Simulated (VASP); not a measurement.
A run of VASP 6.6.1 is set up as follows.

The input INCAR:

```
PREC = Accurate
ENCUT = 600
EDIFF = 1E-6
ISMEAR = -1
SIGMA = 0.15
LREAL = False
LASPH = True
NELM = 120
ALGO = Normal
ISIF = 2
LWAVE = False
LCHARG = True
GGA = CA
LELF = True
LVHAR = True
NBANDS = 38
GGA_COMPAT = False
```

The input KPOINTS:

```
Automatic mesh
0
Gamma
  8 12 8
```

POSCAR

```
SiNi
1.0
    5.0564890150      0.0000000000      0.0000000000
    0.0000000000      3.3288382263      0.0000000000
    0.0000000000      0.0000000000      5.4790194644
Si Ni
4 4
Direct
    0.3200860136      0.7500000000      0.0866114799
    0.1799139864      0.2500000000      0.5866114799
    0.8200860136      0.7500000000      0.4133885201
    0.6799139864      0.2500000000      0.9133885201
    0.0090847722      0.2500000000      0.1878665928
    0.4909152278      0.7500000000      0.6878665928
    0.5090847722      0.2500000000      0.3121334072
    0.9909152278      0.7500000000      0.8121334072
```

Potentials or basis: VASP PAW LDA potentials, release 64 (Si, Ni).

Command:

```bash
$ cat potpaw_LDA.64/Si/POTCAR potpaw_LDA.64/Ni/POTCAR > POTCAR
$ mpirun -np 1 vasp_std > vasp.out
```

Question: Estimate the largest force.

Answer: 0.016 eV/Å.

Question: What does it give for the band gap on the k mesh?

Answer: Zero (bands 28 and 29 overlap by 1.92 eV).

Question: Predict the pressure.

Answer: 0.3 GPa.

Stress tensor (GPa, compression positive):
```
0.32 0.00 0.00
0.00 0.19 0.00
0.00 0.00 0.33
```

Spin polarisation is off, so any magnetic state and its effect on volume and gap are missing.

Run time: the LDA single point behind this (8 atoms in its input) took 13 min of wall time on one MPI rank of virtual AMD Turin. The host was shared with other jobs, which can slow a run.
